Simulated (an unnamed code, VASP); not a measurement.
One calculation of Hf2TiN3, two programs

```
Hf Ti N
1.0
    -1.57948    1.57948    6.72400
     1.57948   -1.57948    6.72400
     1.57948    1.57948   -6.72400
Hf Ti N
2 1 3
Cartesian
  0.0000 0.0000 8.8682
  0.0000 0.0000 4.5798
  0.0000 0.0000 0.0000
  0.0000 0.0000 2.2440
  0.0000 0.0000 11.2040
  0.0000 0.0000 6.7240
```

Alike in both runs: functional PBE; k mesh 16 × 16 × 16; occupations gaussian, width 0.1 eV; no spin polarisation.

The unnamed code relaxed the structure, and its values are those at the end. VASP's run is a single point on that final structure, the one shown.

```csv
,VASP,unnamed code
version,VASP 6.6.1,unnamed code
potentials or method,"VASP PAW PBE potentials, release 64 (Hf_pv, Ti_sv, N), cutoff 520 eV","scalar-relativistic, plane waves, PAW"
valence electrons in the cell,47,79
```

```tsv
	VASP	unnamed code	unnamed code less VASP
gap on the k mesh at the Fermi level (eV)	none	none	-
pressure (GPa)	-1.6	0.0	+1.59
rms of the force components (eV/Å)	0.019	0.001	-0.0173
```

A gap of «none» marks a metal or a gap that the smearing closes. With one functional, cell and mesh, what is left measures potentials, basis and numerics. VASP's potentials hold 47 valence electrons a cell and the unnamed code's 79, so a difference there can come from the potentials and not from the codes.

Neither program's run includes spin-orbit coupling.

Run times:

- unnamed code: 8.9 min of wall time on 1 thread of an Intel Xeon at 2.5 GHz (Skylake/Cascade Lake), started by `dft run input.yaml --threads 1 --pin off --max-ram 2560MiB --backend cpu --events-out ev --progress --plain --runs-dir out`.

Each time is that of a single run on a shared host, so it is rough. The unnamed code's time covers its whole relaxation, of 4 steps. The unnamed code was a development build. These times show the scale of the cost.
